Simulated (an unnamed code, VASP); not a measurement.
Ta6F in VASP and in the unnamed code

```
Ta F
1.0
     4.60022    0.00000    0.00000
    -2.30011    3.98391    0.00000
     0.00000    0.00000   21.40177
Ta F
6 1
Direct
  0.66667 0.33333 0.18690
  0.33333 0.66667 0.23078
  0.00000 0.00000 0.27465
  0.66667 0.33333 0.31578
  0.33333 0.66667 0.35436
  0.00000 0.00000 0.39257
  0.33333 0.66667 0.58088
```

Alike in both runs: task single point; functional LDA; k mesh 6 × 6 × 1; occupations gaussian, width 0.1 eV; collinear spin.

|  | VASP | unnamed code |
| --- | --- | --- |
| version | VASP 6.6.1 | unnamed code |
| potentials or method | VASP PAW LDA potentials, release 64 (Ta_pv, F), cutoff 520 eV | scalar-relativistic, plane waves, PAW |
| valence electrons in the cell | 73 | 85 |

```csv
,VASP,unnamed code,unnamed code less VASP
rms of the force components (eV/Å),0.718,0.703,-0.0158
net moment per atom (μB),0.00,0.11,+0.105
size of the moment on the site where the two differ most (μB),0.00,0.73,+0.728
```

The net moments are unlike, so the other rows may belong to different states. LDA's correlation is that of Perdew and Zunger in VASP and of Perdew and Wang (1992) in the unnamed code. Site moments also hang on the region over which each program counts them. Atom by atom the forces differ by 0.046 eV/Å (rms over components). VASP's potentials hold 73 valence electrons a cell and the unnamed code's 85, so a difference there can come from the potentials and not from the codes.

Neither program's run includes spin-orbit coupling.

How long it took:

|  | VASP | unnamed code |
| --- | --- | --- |
| wall time | not given | 77 s |
| run on | 1 core | 2 threads |
| processor | Intel Xeon 6975P-C (Granite Rapids) | Arm Neoverse N1 |
| launch command | `mpirun -np 1 vasp_std > vasp.out` | `dft run input.yaml --threads 2 --pin off --max-ram 6144MiB --backend cpu --events-out ev --progress --plain --runs-dir out` |

Each run was timed once on a host shared with other jobs, which can slow it. A run may also have computed things that aren't shown. The unnamed code was a development build. These times show the scale of the cost.
